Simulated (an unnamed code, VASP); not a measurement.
**MgSe: VASP beside the unnamed code**

The input INCAR:

```
PREC = Accurate ; ENCUT = 600
EDIFF = 1E-6 ; ISMEAR = 0
SIGMA = 0.01 ; LREAL = False
LASPH = True ; NELM = 120
ALGO = Normal ; ISIF = 2
LWAVE = False ; LCHARG = False
GGA = PS ; NBANDS = 11
GGA_COMPAT = False
```

File KPOINTS:

```
Automatic mesh
0
Gamma
  6 6 6
```

The input POSCAR:

```
MgSe
1.0
   -0.0360252731      2.9621913415      2.9621913415
    2.9621913415     -0.0360252731      2.9621913415
    2.9621913415      2.9621913415     -0.0360252731
Mg Se
1 1
Direct
   -0.0011573846     -0.0011573846     -0.0011573846
    0.2511573846      0.2511573846      0.2511573846
```

Input for the unnamed code:

```yaml
crystal:
  lattice:
    - [-0.0360252814, 2.9621913352, 2.9621913352]
    - [2.9621913352, -0.0360252814, 2.9621913352]
    - [2.9621913352, 2.9621913352, -0.0360252814]
  atoms:
    - { symbol: Mg, position: [-0.0011573845, -0.0011573845, -0.0011573845] }
    - { symbol: Se, position: [0.2511573845, 0.2511573845, 0.2511573845] }
basis:
  ecutwfc: 600.0
kpoints:
  mp_grid: { grid: [6, 6, 6] }
  band_path:
    path:
      - [0.0, 0.0, 0.0]
      - [0.0, 0.0, 0.0]
      - [0.0, 0.0, 0.0]
      - [0.0, 0.0, 0.0]
      - [0.0, 0.0, 0.0]
      - [0.0, 0.0, 0.0]
      - [0.0, 0.0, 0.0]
      - [0.0, 0.0, 0.0]
      - [0.0, 0.0, 0.0]
      - [0.0, 0.0, 0.0]
      - [0.0, 0.0, 0.0]
      - [0.0, 0.0, 0.0]
      - [0.0, 0.0, 0.0]
      - [0.0, 0.0, 0.0]
      - [0.0, 0.0, 0.0]
      - [0.0, 0.0, 0.0]
      - [0.0, 0.0, 0.0]
      - [0.0, 0.0, 0.0]
      - [0.0, 0.0, 0.0]
      - [0.0, 0.0, 0.0]
      - [0.0, 0.0, 0.0]
      - [0.0, 0.0, 0.0]
      - [0.0, 0.0, 0.0]
      - [0.0, 0.0, 0.0]
      - [0.0, 0.0, 0.0]
      - [0.0, 0.0, 0.0]
      - [0.3, 0.3, 0.0]
      - [0.3166666667, 0.3166666667, 0.0]
      - [0.3333333333, 0.3333333333, 0.0]
      - [0.35, 0.35, 0.0]
      - [0.3666666667, 0.3666666667, 0.0]
      - [0.3833333333, 0.3833333333, 0.0]
      - [0.4, 0.4, 0.0]
      - [0.4166666667, 0.4166666667, 0.0]
      - [0.4333333333, 0.4333333333, 0.0]
      - [0.45, 0.45, 0.0]
      - [0.4666666667, 0.4666666667, 0.0]
      - [0.4833333333, 0.4833333333, 0.0]
      - [0.5, 0.5, 0.0]
      - [0.0, 0.3, 0.3]
      - [0.0, 0.3166666667, 0.3166666667]
      - [0.0, 0.3333333333, 0.3333333333]
      - [0.0, 0.35, 0.35]
      - [0.0, 0.3666666667, 0.3666666667]
      - [0.0, 0.3833333333, 0.3833333333]
      - [0.0, 0.4, 0.4]
      - [0.0, 0.4166666667, 0.4166666667]
      - [0.0, 0.4333333333, 0.4333333333]
      - [0.0, 0.45, 0.45]
      - [0.0, 0.4666666667, 0.4666666667]
      - [0.0, 0.4833333333, 0.4833333333]
      - [0.0, 0.5, 0.5]
      - [0.5, 0.5, 0.5]
      - [0.5, 0.5, 0.5]
      - [0.5, 0.5, 0.5]
      - [0.5, 0.5, 0.5]
      - [0.5, 0.5, 0.5]
      - [0.5, 0.5, 0.5]
      - [0.5, 0.5, 0.5]
      - [0.5, 0.5, 0.5]
      - [0.5, 0.5, 0.5]
      - [0.5, 0.5, 0.5]
      - [0.5, 0.5, 0.5]
      - [0.5, 0.5, 0.5]
      - [0.5, 0.5, 0.5]
      - [0.0, 0.0, 0.5]
      - [0.0, 0.0, 0.5]
      - [0.0, 0.0, 0.5]
      - [0.0, 0.0, 0.5]
      - [0.0, 0.0, 0.5]
      - [0.0, 0.0, 0.5]
      - [0.0, 0.0, 0.5]
      - [0.0, 0.0, 0.5]
      - [0.0, 0.0, 0.5]
      - [0.0, 0.0, 0.5]
      - [0.0, 0.0, 0.5]
      - [0.0, 0.0, 0.5]
      - [0.0, 0.0, 0.5]
    npoints: 1
hamiltonian:
  xc: pbesol
  pseudopotentials: { kind: paw, paw: { folder: soft_1 } }
scf:
  occupations: { method: fixed }
  n_extra_bands: 5
output:
  eigenvalues: true
```

Alike in both runs: task single point; functional PBEsol; k mesh 6 × 6 × 6; no spin polarisation.

|  | VASP | unnamed code |
| --- | --- | --- |
| version | VASP 6.6.1 | unnamed code |
| potentials or method | VASP PAW PBE potentials, release 64 (Mg, Se), cutoff 600 eV | scalar-relativistic, plane waves, PAW |
| occupations | gaussian, width 0.01 eV | fixed |
| valence electrons in the cell | 8 | 26 |

|  | VASP | unnamed code | unnamed code less VASP |
| --- | --- | --- | --- |
| gap on the k mesh at the Fermi level (eV) | 2.40 | 2.40 | -0.002 |
| least direct gap on the mesh (eV) | 2.40 | 2.40 | -0.002 |

VASP's potentials were made for PBE, not for PBEsol, and the unnamed code warns of the same on its side. VASP's potentials hold 8 valence electrons a cell and the unnamed code's 26, so a difference there can come from the potentials and not from the codes.

Time and hardware:

- unnamed code: 1.5 s of wall time on 4 threads of an Intel Xeon Platinum 8559C (Emerald Rapids), started by `dft run input.yaml --threads 4 --pin off --max-ram 10240MiB --backend cpu --events-out ev --progress --plain --runs-dir out`.

Each run was timed once on a host shared with other jobs, which can slow it. A run may also have computed things that aren't shown. The unnamed code was a development build.
